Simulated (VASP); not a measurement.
ZnSe (Stilleite):

```xyz
2
Lattice="-0.0177 2.8324 2.8324 2.8324 -0.0177 2.8324 2.8147 2.8147 0.0000" Properties=species:S:1:pos:R:3 pbc="T T T"
Zn    0.0000    0.0000   -0.0060
Se    1.4074    1.4074    1.4222
```

This cell differs from its parent crystal: shear xy strain -1.2%.

Base run:

```yaml
Program: VASP 6.6.1
Functional: r2SCAN
Potentials_or_basis: VASP PAW PBE potentials, release 64 (Zn, Se)
Cutoff: 520 eV
k_mesh: 8 × 8 × 8
Occupations: gaussian, width 0.01 eV
Spin: no spin polarisation
```

Its results: band gap on the k mesh 1.83 eV, direct; pressure 0.1 GPa; largest force 0.004 eV/Å.

**Question.** The run is repeated on the same cell with these changes: functional from r2SCAN to PBE; occupations from gaussian, width 0.01 eV to fermi-dirac, width 0.02 eV. What comes out?

**Answer.** Band gap on the k mesh 1.26 eV, direct; pressure 2.4 GPa; largest force 0.005 eV/Å.

Caveats: the PAW data sets were made with another functional, which shifts forces and pressure a little (some runs).

Wall times with 2 atoms in the input: PBE single point, 30 s; r2SCAN single point, 2.5 min. They ran on one MPI rank of AMD EPYC 9R45 (Zen 5). Launch command: `mpirun -np 1 vasp_std > vasp.out`. Each time covers all that its run computed. The hosts were shared with other jobs.
